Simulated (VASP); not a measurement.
Here is a VASP 6.6.1 calculation.

INCAR

```
PREC = Accurate ; ENCUT = 500
EDIFF = 1E-6 ; ISMEAR = 0
SIGMA = 0.2 ; LREAL = F
LASPH = T ; NELM = 120
ALGO = Normal ; ISIF = 2
LWAVE = F ; LCHARG = F
GGA = PE ; NBANDS = 39
GGA_COMPAT = F
```

KPOINTS

```
Automatic mesh
0
Gamma
  3 3 3
```

The input POSCAR:

```
Bi2Te5
1.0
   -4.1411429105      4.1411429105      4.0562812411
    4.1411429105     -4.1411429105      4.0562812411
    4.1411429105      4.1411429105     -4.0562812411
Bi Te
2 5
Direct
    0.2500000000      0.7500000000      0.5000000000
    0.7500000000      0.2500000000      0.5000000000
    0.6945780123      0.2030163876      0.8975943999
    0.3054219877      0.7969836124      0.1024056001
    0.7969836124      0.6945780123      0.4915616248
    0.2030163876      0.3054219877      0.5084383752
    0.0000000000      0.0000000000      0.0000000000
```

Potentials or basis: VASP PAW PBE potentials, release 64 (Bi_d, Te).

Command:

```console
$ cat potpaw_PBE.64/Bi_d/POTCAR potpaw_PBE.64/Te/POTCAR > POTCAR
$ mpirun -np 1 vasp_std > vasp.out
```

(1) Predict the largest force.

(2) What does it give for the band gap on the k mesh?

(3) Predict the pressure.

Results:

(1) 0.023 eV/Å.

(2) 0.22 eV (least direct gap 0.39 eV).

(3) -0.1 GPa.

Caveat: spin-orbit coupling is left out, which moves the levels of the heavy elements.

The PBE single point behind this (7 atoms in its input) needed 1.7 min of wall time on one MPI rank of Intel Xeon 8481C. The host was shared with other jobs.
